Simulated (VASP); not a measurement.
Input of a VASP 6.6.1 run:

File INCAR:

```
SYSTEM = AcSb3
  PREC = Accurate
  ENCUT = 500
  EDIFF = 1E-6
  ISMEAR = 0
  SIGMA = 0.05
  LREAL = .FALSE.
  LASPH = .TRUE.
  NELM = 200
  ALGO = Normal
  ISIF = 2
  LWAVE = .FALSE.
  LCHARG = .TRUE.
  GGA = PS
  LELF = .TRUE.
  LVHAR = .TRUE.
  NBANDS = 21
  GGA_COMPAT = .FALSE.
  LMAXMIX = 6
```

File KPOINTS:

```
Automatic mesh
0
G
  4 4 4
  0 0 0
```

File POSCAR:

```
AcSb3
1.0
    5.0253111411      0.0000000000      0.0000000000
    0.0000000000      5.0253111411      0.0000000000
    0.0000000000      0.0000000000      5.0253111411
Ac Sb
1 3
Direct
    0.0000000000      0.0000000000      0.0000000000
    0.0000000000      0.5000000000      0.5000000000
    0.5000000000      0.5000000000      0.0000000000
    0.5000000000      0.0000000000      0.5000000000
```

Potentials or basis: VASP PAW PBE potentials, release 64 (Ac, Sb).

Launch:

```bash
$ cat potpaw_PBE.64/Ac/POTCAR potpaw_PBE.64/Sb/POTCAR > POTCAR
$ mpirun -np 1 vasp_std > vasp.out
```

Problem. Estimate the band gap on the k mesh.

Solution. Zero (bands 13 and 14 overlap by 3.01 eV).

Problem. Estimate the pressure.

Solution. -5.4 GPa.

Caveat: the cell stands under tension; the PAW data sets were made with another functional, which shifts forces and pressure a little; spin-orbit coupling is left out, which moves the levels of the heavy elements.

The PBEsol single point behind this (4 atoms in its input) took 49 s of wall time on one MPI rank of Intel Xeon 8259CL. The host was shared with other jobs, which can slow a run.
